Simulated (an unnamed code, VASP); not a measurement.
One calculation of TaN, two programs

Contents of INCAR:

```
SYSTEM = TaN
ALGO = Normal ; EDIFF = 1E-6
ENCUT = 700 ; GGA = PS
GGA_COMPAT = .FALSE. ; ISIF = 2
ISMEAR = 0 ; LASPH = .TRUE.
LCHARG = .FALSE. ; LREAL = .FALSE.
LWAVE = .FALSE. ; NBANDS = 16
NELM = 120 ; PREC = Accurate
SIGMA = 0.15
```

The input KPOINTS:

```
k-points
0
G
  20 20 20
  0 0 0
```

Contents of POSCAR:

```
TaN
1.0
    0.2763584433      2.3532004517      2.3532004517
    2.3532004517      0.2763584433      2.3532004517
    2.3532004517      2.3532004517      0.2763584433
Ta N
1 1
Direct
    0.5000000000      0.5000000000      0.5000000000
    0.0000000000      0.0000000000      0.0000000000
```

Input for the unnamed code:

```yaml
crystal:
  lattice:
    - [0.2763584433, 2.3532004517, 2.3532004517]
    - [2.3532004517, 0.2763584433, 2.3532004517]
    - [2.3532004517, 2.3532004517, 0.2763584433]
  atoms:
    - { symbol: Ta, position: [0.5, 0.5, 0.5] }
    - { symbol: "N", position: [0.0, 0.0, 0.0] }
basis:
  ecutwfc: 520.0
kpoints:
  mp_grid: { grid: [20, 20, 20] }
hamiltonian:
  xc: pbesol
  pseudopotentials: { kind: paw, paw: { folder: soft_1 } }
scf:
  occupations: { method: gaussian, width: 0.15 }
output:
  forces: true
  stress: true
  eigenvalues: true
```

Alike in both runs: task single point; functional PBEsol; k mesh 20 × 20 × 20; occupations gaussian, width 0.15 eV; no spin polarisation.

|  | VASP | unnamed code |
| --- | --- | --- |
| version | VASP 6.6.1 | unnamed code |
| potentials or method | VASP PAW PBE potentials, release 64 (Ta_sv_GW, N) | scalar-relativistic, plane waves, PAW |
| plane-wave cutoff (eV) | 700 | 520 |
| valence electrons in the cell | 18 | 18 |

|  | VASP | unnamed code | unnamed code less VASP |
| --- | --- | --- | --- |
| gap on the k mesh at the Fermi level (eV) | none | none | - |
| pressure (GPa) | -7.2 | -7.3 | -0.14 |
| traceless stress, the component that is largest in VASP (GPa) | -6.18 | -6.26 | -0.080 |

VASP's potentials were made for PBE, not for PBEsol, and the unnamed code warns of the same on its side. A gap of «none» marks a metal or a gap that the smearing closes. The functional is the same, so the differences come from potentials, cutoffs and numerics.

Spin-orbit coupling is off throughout.

Time and hardware:

|  | unnamed code | VASP |
| --- | --- | --- |
| wall time | 5.7 s | not given |
| run on | 1 thread | 1 core |
| processor | AMD EPYC 9R45 (Zen 5) | AMD EPYC 7R43 (Zen 3) |
| launch command | `dft run input.yaml --threads 1 --pin off --max-ram 2048MiB --backend cpu --events-out ev --progress --plain --runs-dir out` | `mpirun -np 1 vasp_std > vasp.out` |

Each run was timed once on a shared host, so it is rough. A run may also have computed things that aren't shown. The unnamed code was a development build. These times show the scale of the cost.
